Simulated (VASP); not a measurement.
# TiB2 (AlB2 type) (P6/mmm) in VASP: notebook, part 2 of 2

VASP 6.6.1. Earlier steps stand in the parts before.

**4. Single point, LDA (8.18 Å³/atom)**

This run uses another cell than the first one, of 8.18 Å³/atom.

INCAR reads:

```
  ALGO = Normal
  EDIFF = 1E-6
  ENCUT = 520
  GGA = CA
  ISIF = 2
  ISMEAR = -1
  LASPH = T
  LCHARG = F
  LREAL = F
  LWAVE = F
  NBANDS = 16
  NELM = 80
  PREC = Accurate
  SIGMA = 0.1
```

KPOINTS reads:

```
k-points
0
Gamma
  11 11 9
```

POSCAR reads:

```
TiB2
1.0
    2.9940361947      0.0000000000      0.0000000000
   -1.4970180973      2.5929114045      0.0000000000
    0.0000000000      0.0000000000      3.1596046319
Ti B
1 2
Direct
    0.0000000000      0.0000000000      0.0000000000
    0.3333333333      0.6666666667      0.5000000000
    0.6666666667      0.3333333333      0.5000000000
```

Potentials or basis: VASP PAW LDA potentials, release 64 (Ti_sv, B).

The run is started by

```
cat potpaw_LDA.64/Ti_sv/POTCAR potpaw_LDA.64/B/POTCAR > POTCAR
mpirun -np 1 vasp_std > vasp.out
```

OUTCAR:

```text
EDIFF = 1E-6
   ENCUT = 520
   GGA = CA
   ISIF = 2
   ISMEAR = -1
   LASPH = T
   LREAL = F
   NELM = 80
   PREC = Accurate

 ion  position               nearest neighbor table
   1  0.000  0.000  0.000-   2 2.34   3 2.34   2 2.34   3 2.34   3 2.34   3 2.34   2 2.34   2 2.34
                             3 2.34   3 2.34   2 2.34   2 2.34
   2  0.333  0.667  0.500-   3 1.73   3 1.73   3 1.73   1 2.34   1 2.34   1 2.34   1 2.34   1 2.34
                             1 2.34
   3  0.667  0.333  0.500-   2 1.73   2 1.73   2 1.73   1 2.34   1 2.34   1 2.34   1 2.34   1 2.34
                             1 2.34

  LATTYP: Found a hexagonal cell.
 ALAT       =     2.9940361947
 C/A-ratio  =     1.0552994107

  Lattice vectors:

 A1 = (   2.9940361947,   0.0000000000,   0.0000000000)
 A2 = (  -1.4970180973,   2.5929114045,   0.0000000000)
 A3 = (   0.0000000000,   0.0000000000,   3.1596046319)

Analysis of symmetry for initial positions (statically):
=====================================================================
 Subroutine PRICEL returns:
 Original cell was already a primitive cell.

 Routine SETGRP: Setting up the symmetry group for a
 hexagonal supercell.

 Subroutine GETGRP returns: Found 24 space group operations
 (whereof 24 operations were pure point group operations)
 out of a pool of 24 trial point group operations.

The static configuration has the point symmetry D_6h.

Analysis of symmetry for dynamics (positions and initial velocities):
=====================================================================
 Subroutine PRICEL returns:
 Original cell was already a primitive cell.

 Routine SETGRP: Setting up the symmetry group for a
 hexagonal supercell.

 Subroutine GETGRP returns: Found 24 space group operations
 (whereof 24 operations were pure point group operations)
 out of a pool of 24 trial point group operations.

The dynamic configuration has the point symmetry D_6h.

 Subroutine INISYM returns: Found 24 space group operations
 (whereof 24 operations are pure point group operations),
 and found     1 'primitive' translations

----------------------------------------------------------------------------------------

                                     Primitive cell

  volume of cell :      24.5289

  direct lattice vectors                    reciprocal lattice vectors
     2.994036195  0.000000000  0.000000000     0.333997298  0.192833430  0.000000000
    -1.497018097  2.592911405  0.000000000     0.000000000  0.385666860  0.000000000
     0.000000000  0.000000000  3.159604632     0.000000000  0.000000000  0.316495295

  length of vectors
     2.994036195  2.994036195  3.159604632     0.385666860  0.385666860  0.316495295

  position of ions in fractional coordinates (direct lattice)
     0.000000000  0.000000000  0.000000000
     0.333333333  0.666666667  0.500000000
     0.666666667  0.333333333  0.500000000

  ion indices of the primitive-cell ions
   primitive index   ion index
                 1           1
                 2           2
                 3           3

----------------------------------------------------------------------------------------

 KPOINTS: k-points

Automatic generation of k-mesh.
 Grid dimensions read from file:
 generate k-points for:   11   11    9

 Generating k-lattice:

  Cartesian coordinates                     Fractional coordinates (reciprocal lattice)
     0.030363391  0.017530312  0.000000000     0.090909091  0.000000000  0.000000000
     0.000000000  0.035060624  0.000000000     0.000000000  0.090909091  0.000000000
     0.000000000  0.000000000  0.035166144     0.000000000  0.000000000  0.111111111

  Length of vectors
     0.035060624  0.035060624  0.035166144

  Shift w.r.t. Gamma in fractional coordinates (k-lattice)
     0.000000000  0.000000000  0.000000000

 Subroutine IBZKPT returns following result:
 ===========================================

 Found     80 irreducible k-points:

 Following reciprocal coordinates:
            Coordinates               Weight
  0.000000  0.000000  0.000000      1.000000
  0.090909 -0.000000  0.000000      6.000000
  0.181818  0.000000  0.000000      6.000000
  0.272727  0.000000  0.000000      6.000000
  0.363636  0.000000  0.000000      6.000000
  0.454545  0.000000  0.000000      6.000000
[... 16 lines left out ...]
  0.090909  0.090909  0.111111     12.000000
  0.181818  0.090909  0.111111     24.000000
 [... further k-points ...]
   k-points           NKPTS =     80   k-points in BZ     NKDIM =     80   number of bands    NBANDS=     16
   number of dos      NEDOS =    301   number of ions     NIONS =      3
   total plane-waves  NPLWV =  13824
   dimension x,y,z NGX =    24 NGY =   24 NGZ =   24
   dimension x,y,z NGXF=    48 NGYF=   48 NGZF=   48
   ions per type =               1   2
   NGX,Y,Z   is equivalent  to a cutoff of  13.33, 13.33, 12.63 a.u.
   NGXF,Y,Z  is equivalent  to a cutoff of  26.65, 26.65, 25.26 a.u.
 SYSTEM =  unknown system
   PREC   = accura    normal or accurate (medium, high low for compatibility)
   ISTART =      0    job   : 0-new  1-cont  2-samecut
   ICHARG =      2    charge: 1-file 2-atom 10-const
   ISPIN  =      1    spin polarized calculation?
   LNONCOLLINEAR =      F non collinear calculations
   LSORBIT =      F    spin-orbit coupling
   LASPH  =      T    aspherical Exc in radial PAW
   ENCUT  =  520.0 eV  38.22 Ry    6.18 a.u.   5.57  5.57  5.87*2*pi/ulx,y,z
   NELM   =     80;   NELMIN=  2; NELMDL= -5     # of ELM steps
   EDIFF  = 0.1E-05   stopping-criterion for ELM
   LREAL  =      F    real-space projection
   EDIFFG = 0.1E-04   stopping-criterion for IOM
   NSW    =      0    number of steps for IOM
   IBRION =     -1    ionic relax: 0-MD 1-quasi-New 2-CG
   NFREE  =      0    steps in history (QN), initial steepest desc. (CG)
   ISIF   =      2    stress and relaxation
   ISYM   =      2    0-nonsym 1-usesym 2-fastsym
   POTIM  = 0.5000    time-step for ionic-motion
   TEBEG  =    0.0;   TEEND  =   0.0 temperature during run
   PSTRESS=    0.0 pullay stress
   NELECT =      18.0000    total number of electrons
   NUPDOWN=      -1.0000    fix difference up-down
   EMIN   =  10.00;   EMAX   =-10.00  energy-range for DOS
   EFERMI =   0.00;   METHOD = LEGACY
   ISMEAR =    -1;   SIGMA  =   0.10  broadening in eV -4-tet -1-fermi 0-gaus
   EFERMI_NEDOS =   21; number of points for ismear=-14 and -15
   IALGO  =     38    algorithm
   IMIX   =      4    mixing-type and parameters
     AMIX     =   0.40;   BMIX     =  1.00
     AMIX_MAG =   1.60;   BMIX_MAG =  1.00
  volume/ion in A,a.u.               =       8.18        55.18
  Fermi-wavevector in a.u.,A,eV,Ry     =   1.476635  2.790436 29.666838  2.180451
  Thomas-Fermi vector in A             =   2.591138
   LORBIT       =      0    0 simple, 1 ext, 2 COOP (PROOUT), +10 PAW based schemes
   GGA     = CA    functional components
   LHFCALC =     F    Hartree Fock is set to
   AEXX    =    0.0000 exact exchange contribution
   IVDW    =     0    specifies the selected vdW correction
   LEPSILON=     F    determine dielectric tensor
   LRPA    =     F    only Hartree local field effects (RPA)
 non-spin polarized calculation
  energy-cutoff  :      520.00
  volume of cell :       24.53
 maximum number of plane-waves:       678
 NGX is ok and might be reduce to    24
   NGX = 11   NGY = 11   NGZ = 11

 number of electron      18.0000000 magnetization

 Free energy of the ion-electron system (eV)
  ---------------------------------------------------
  ext. energy  EPLUGINS =         0.00000000
  ---------------------------------------------------
  free energy    TOTEN  =       -26.92645761 eV

  energy without entropy =      -26.91494676  energy(sigma->0) =      -26.92070218

 E-fermi :  10.3898     XC(G=0): -13.1711

 val. band max:       10.2200007554   @ k =   0.0000   0.0000   0.4444
 cond. band min:      10.3915329059   @ k =   0.0909  -0.0000   0.3333
 fundamental gap:      0.1715321505
 Fermi energy:        10.3897991601

 k-point     1 :       0.0000    0.0000    0.0000
  band No.  band energies     occupation
      1     -45.6946      2.00000
      2     -22.4386      2.00000
      3     -22.1000      2.00000
      4     -22.1000      2.00000
      5      -3.0925      2.00000
      6       7.6762      2.00000
[... 8 lines left out ...]
     15      16.3543      0.00000
     16      17.7641      0.00000
[... 419 lines left out ...]
 k-point    24 :       0.1818    0.0909    0.1111
  band No.  band energies     occupation
      1     -45.6603      2.00000
      2     -22.4291      2.00000
      3     -22.3180      2.00000
      4     -22.1579      2.00000
      5      -1.8500      2.00000
      6       5.4607      2.00000
[... 8 lines left out ...]
     15      18.7451      0.00000
     16      19.8265      0.00000

 [... further k-points ...]
[... 5 lines left out ...]
  --------------------------------------------------------------------------------------
  -------------------------------------------------------------------------------------
  Total        0.0991052      0.0991052      0.0977127      0.0000000     -0.0000000      0.0000000
  in kB        6.4733559      6.4733559      6.3823984      0.0000000     -0.0000000      0.0000000
  external PRESSURE =       6.4430367 kB  Pullay stress =       0.0000000 kB

 VOLUME and BASIS-vectors are now :
 -----------------------------------------------------------------------------
  energy-cutoff  :      520.00
  volume of cell :       24.53
      direct lattice vectors                 reciprocal lattice vectors
     2.994036195  0.000000000  0.000000000     0.333997298  0.192833430  0.000000000
    -1.497018097  2.592911405  0.000000000     0.000000000  0.385666860  0.000000000
     0.000000000  0.000000000  3.159604632     0.000000000  0.000000000  0.316495295

 POSITION                                       TOTAL-FORCE (eV/Angst)
 -----------------------------------------------------------------------------------
      0.00000      0.00000      0.00000         0.000000     -0.000000      0.000000
     -0.00000      1.72861      1.57980         0.000000     -0.000000      0.000000
      1.49702      0.86430      1.57980        -0.000000      0.000000     -0.000000
 -----------------------------------------------------------------------------------
    total drift:                               -0.000000      0.000000      0.000000

  FREE ENERGIE OF THE ION-ELECTRON SYSTEM (eV)
  ---------------------------------------------------
  free  energy   TOTEN  =       -26.9264576083 eV

  energy  without entropy=      -26.9149467571  energy(sigma->0) =      -26.92070218
```

stdout:

```text
POSCAR found type information on POSCAR TiB
 POSCAR found :  2 types and       3 ions
 scaLAPACK will be used
 LDA part: xc-table for (Slater(with rela. corr.)+CA(PZ))
 , standard interpolation
 POSCAR, INCAR and KPOINTS ok, starting setup
 FFT: planning ... GRIDC
 FFT: planning ... GRID_SOFT
 FFT: planning ... GRID
 WAVECAR not read
 entering main loop
```

Run time: 35 s. Hardware: 1 thread of Intel Xeon 8259CL, shared host; peak memory 0.15 GiB.

Results:

| Item | Value |
| --- | --- |
| Free energy | -26.9265 eV |
| Pressure | 0.6 GPa |
| Band gap on the k mesh | zero (bands 9 and 10 overlap by 0.51 eV) |

**5. Relaxation of shape and atoms at fixed volume, LDA**

This run uses another cell than the first one, of 5.07 Å³/atom.

INCAR reads:

```
PREC = Accurate
ENCUT = 600
EDIFF = 1E-6
ISMEAR = -1
SIGMA = 0.1
LREAL = F
LASPH = T
NELM = 60
ALGO = Normal
ISIF = 4
LWAVE = F
LCHARG = F
GGA = CA
IBRION = 2
NSW = 50
EDIFFG = -0.005
```

KPOINTS reads:

```
Automatic mesh
0
Gamma
  11 11 9
```

POSCAR reads:

```
TiB2
1.0
    2.5530203469      0.0000000000      0.0000000000
   -1.2765101734      2.2109804768      0.0000000000
    0.0000000000      0.0000000000      2.6942008676
Ti B
1 2
Direct
    0.0000000000      0.0000000000      0.0000000000
    0.3333333333      0.6666666667      0.5000000000
    0.6666666667      0.3333333333      0.5000000000
```

The run is started by

```
cat potpaw_LDA.64/Ti_sv/POTCAR potpaw_LDA.64/B/POTCAR > POTCAR
mpirun -np 1 vasp_std > vasp.out
```

It took 35 s on 1 thread of Intel Xeon 8259CL, shared host; peak memory 0.14 GiB.

Results (log left out):

- Free energy: -20.3542 eV
- Energy gained by relaxing: 21.0 meV/atom
- Ionic steps: 3
- Pressure after relaxing: 330.0 GPa
- Band gap on the k mesh: zero (bands 9 and 10 overlap by 1.98 eV)

Stress tensor (GPa, compression positive):
```
330.08   0.00   0.00
  0.00 330.08   0.00
  0.00   0.00 329.87
```

Step by step:
| step | energy change (eV) | largest force (eV/Å) | pressure (GPa) | volume (Å³) |
| --- | --- | --- | --- | --- |
| 1 | 0.0000 | 0.0000 | 332.71 | 15.21 |
| 2 | -0.0541 | 0.0000 | 329.08 | 15.21 |
| 3 | -0.0630 | 0.0000 | 330.01 | 15.21 |

Final structure:
```
Ti B
1.0
     2.59378    0.00000    0.00000
    -1.29689    2.24628    0.00000
     0.00000    0.00000    2.61019
Ti B
1 2
Direct
  0.00000 0.00000 0.00000
  0.33333 0.66667 0.50000
  0.66667 0.33333 0.50000
```

Levels at points of the mesh, in eV from the Fermi level:
| k point | band 7 | band 8 | band 9 | band 10 | band 11 | band 12 |
| --- | --- | --- | --- | --- | --- | --- |
| (0.00, 0.00, 0.00) | -4.43 | -3.60 | -0.72 | 4.01 | 4.01 | 7.51 |

**6. Summary**

```csv
task,cell,cutoff (eV),gap on the mesh (eV),pressure (GPa)
single point,"a = 2.940, b = 2.940, c = 3.080 Å, angles 90.0, 90.0, 120.0°, 3 atoms",520,none,20.0
single point,"a = 2.994, b = 2.994, c = 3.160 Å, angles 90.0, 90.0, 120.0°, 3 atoms",520,none,0.6
relaxation of shape and atoms at fixed volume,"relaxed from a = 2.553, b = 2.553, c = 2.694 Å, angles 90.0, 90.0, 120.0°, 3 atoms",600,none,330.0
```

Alike in all rows: level LDA; potentials or basis VASP PAW LDA potentials, release 64 (Ti_sv, B); no spin polarisation; k mesh 11 × 11 × 9; smearing fermi-dirac 0.1 eV.

Caveats: the cell stands under pressure (at least some runs).

Absolute energies hang on the potentials; compare differences alone.
